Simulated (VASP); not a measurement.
Ga12O19 (a cell with a defect): relaxation of the atoms with PBE

System: Ga12O19 (a cell with a defect).

```
CELL_PARAMETERS angstrom
0.00000 9.24966 0.00000
-1.39772 0.00000 5.70858
6.22798 -1.54161 0.00673
ATOMIC_POSITIONS crystal
Ga 0.11384 0.68581 0.68302
Ga 0.21950 0.31419 0.31698
Ga 0.30336 0.20526 0.82018
Ga 0.02997 0.79474 0.17982
Ga 0.44717 0.68581 0.68302
Ga 0.55283 0.31419 0.31698
Ga 0.63670 0.20526 0.82018
Ga 0.36330 0.79474 0.17982
Ga 0.78050 0.68581 0.68302
Ga 0.88616 0.31419 0.31698
Ga 0.97003 0.20526 0.82018
Ga 0.69664 0.79474 0.17982
O 0.16800 0.74331 0.00800
O 0.16533 0.25669 0.99200
O 0.27544 0.43567 0.65262
O 0.05790 0.56433 0.34738
O 0.05450 0.10916 0.32699
O 0.27883 0.89084 0.67301
O 0.50133 0.74331 0.00800
O 0.49867 0.25669 0.99200
O 0.60877 0.43567 0.65262
O 0.39123 0.56433 0.34738
O 0.38783 0.10916 0.32699
O 0.61217 0.89084 0.67301
O 0.83467 0.74331 0.00800
O 0.83200 0.25669 0.99200
O 0.94210 0.43567 0.65262
O 0.72456 0.56433 0.34738
O 0.72117 0.10916 0.32699
O 0.94550 0.89084 0.67301
O 0.89402 0.91811 0.36412
```

* Program: VASP 6.6.1
* Task: relaxation of the atoms
* Functional: PBE
* Potentials or basis: VASP PAW PBE potentials, release 64 (Ga_d, O)
* Cutoff: 520 eV
* k mesh: 1 × 1 × 1, shifted
* Occupations: fermi-dirac, width 0.01 eV
* Spin: no spin polarisation
* Dipole correction: no
* Charge: -2
* Further INCAR settings: LREAL = Auto; ALGO = Normal; EDIFF = 1e-06; IBRION = 2; EDIFFG = -0.02; NSW = 90; NELECT = 272.0

The energy gained by relaxing is 177.3 meV/atom. The ionic steps are 34 and the largest force after relaxing is 0.019 eV/Å.

Forces in eV/Å, atoms in the order of the input:
```
Ga  -0.006  0.000  0.003
Ga  -0.001 -0.010  0.000
Ga  -0.001 -0.004  0.000
Ga  -0.003  0.000 -0.005
Ga   0.007 -0.001  0.002
Ga   0.003 -0.002  0.011
Ga  -0.003  0.005  0.000
Ga  -0.002 -0.006 -0.002
Ga   0.010 -0.002  0.004
Ga  -0.004  0.006 -0.007
Ga  -0.003 -0.016  0.000
Ga  -0.002  0.007 -0.001
O    0.000  0.007  0.005
O   -0.002  0.018 -0.005
O    0.001  0.005  0.002
O   -0.002  0.003 -0.009
O   -0.002  0.004  0.002
O    0.000  0.004  0.000
O    0.003 -0.007 -0.004
O    0.010 -0.007  0.003
O    0.001  0.001  0.003
O   -0.005  0.003  0.005
O    0.000  0.008  0.002
O   -0.011 -0.007 -0.001
O    0.008  0.001  0.001
O   -0.004  0.000 -0.005
O    0.000 -0.001  0.004
O   -0.008 -0.002  0.004
O    0.012  0.006 -0.008
O    0.001 -0.002 -0.007
O   -0.001 -0.012  0.002
```

Step by step:
```csv
step,energy change (eV),largest force (eV/Å),pressure (GPa)
1,0.0000,6.9933,20.38
2,-1.8845,10.1438,22.15
3,-3.1778,3.4917,19.33
4,-4.0367,2.8448,19.18
5,-4.0923,2.0330,19.00
6,-4.6151,1.2663,17.50
7,-4.6169,1.3024,17.46
8,-4.9183,1.0304,17.33
9,-4.9188,1.1024,17.34
10,-5.1455,0.7145,17.26
11,-5.1519,0.8216,17.31
12,-5.2888,0.6016,17.43
13,-5.3003,0.7211,17.53
14,-5.3741,0.8737,17.80
15,-5.3747,0.7342,17.77
16,-5.4384,0.3271,17.88
17,-5.4388,0.3206,17.89
18,-5.4661,0.1897,18.03
19,-5.4665,0.2321,18.06
20,-5.4800,0.1485,18.10
21,-5.4807,0.2419,18.13
22,-5.4883,0.1324,18.11
23,-5.4883,0.1410,18.12
24,-5.4925,0.0959,18.07
25,-5.4925,0.0974,18.07
26,-5.4940,0.0672,18.06
27,-5.4940,0.0673,18.06
28,-5.4947,0.0511,18.06
29,-5.4947,0.0477,18.06
30,-5.4951,0.0320,18.05
31,-5.4951,0.0364,18.05
32,-5.4954,0.0219,18.06
33,-5.4954,0.0229,18.06
34,-5.4956,0.0189,18.04
```

Final structure:
```yaml
crystal:
  lattice:
    - [0.00000, 9.24966, 0.00000]
    - [-1.39772, 0.00000, 5.70858]
    - [6.22798, -1.54161, 0.00673]
  atoms:
    - { symbol: Ga, position: [0.11368, 0.68033, 0.67664] }
    - { symbol: Ga, position: [0.22474, 0.34463, 0.30247] }
    - { symbol: Ga, position: [0.30335, 0.21244, 0.80093] }
    - { symbol: Ga, position: [0.02009, 0.79026, 0.17382] }
    - { symbol: Ga, position: [0.45028, 0.69474, 0.69381] }
    - { symbol: Ga, position: [0.54426, 0.33901, 0.31355] }
    - { symbol: Ga, position: [0.63877, 0.21832, 0.83376] }
    - { symbol: Ga, position: [0.36267, 0.81444, 0.17587] }
    - { symbol: Ga, position: [0.77454, 0.68307, 0.67720] }
    - { symbol: Ga, position: [0.89223, 0.22323, 0.33143] }
    - { symbol: Ga, position: [0.97237, 0.19857, 0.83677] }
    - { symbol: Ga, position: [0.70823, 0.79728, 0.19347] }
    - { symbol: O, position: [0.17186, 0.72839, 0.00586] }
    - { symbol: O, position: [0.17107, 0.26917, 0.97519] }
    - { symbol: O, position: [0.27990, 0.44864, 0.64986] }
    - { symbol: O, position: [0.07641, 0.57024, 0.35153] }
    - { symbol: O, position: [0.08208, 0.11731, 0.28018] }
    - { symbol: O, position: [0.28023, 0.89674, 0.67413] }
    - { symbol: O, position: [0.50452, 0.75230, 0.01272] }
    - { symbol: O, position: [0.49145, 0.27393, 0.98510] }
    - { symbol: O, position: [0.59766, 0.43709, 0.65694] }
    - { symbol: O, position: [0.39239, 0.58593, 0.34869] }
    - { symbol: O, position: [0.38565, 0.12609, 0.32419] }
    - { symbol: O, position: [0.61073, 0.90474, 0.68137] }
    - { symbol: O, position: [0.82266, 0.68380, 0.97948] }
    - { symbol: O, position: [0.83281, 0.23862, 0.00670] }
    - { symbol: O, position: [0.94224, 0.40290, 0.63895] }
    - { symbol: O, position: [0.70357, 0.57606, 0.36209] }
    - { symbol: O, position: [0.68611, 0.12377, 0.29932] }
    - { symbol: O, position: [0.95771, 0.87590, 0.74992] }
    - { symbol: O, position: [0.89976, 0.91017, 0.37219] }
```

Levels at points of the mesh, in eV from the Fermi level:
```csv
k point,band 134,band 135,band 136,band 137,band 138,band 139
"(0.25, 0.25, 0.25)",-0.80,-0.57,-0.28,3.01,3.70,4.35
```

Wall time 65 min on 1 thread of AMD EPYC 7R43 64-Core Processor (Zen 3), on a shared host, peak memory 0.35 GiB.

Caveat: the k points lie up to 1.10 Å⁻¹ apart, too coarse for converged energies, forces and pressures; the cell carries a net charge on a neutralising background, which shifts energy and pressure; the cell is charged against a uniform background, so pressure and absolute levels hang on convention.
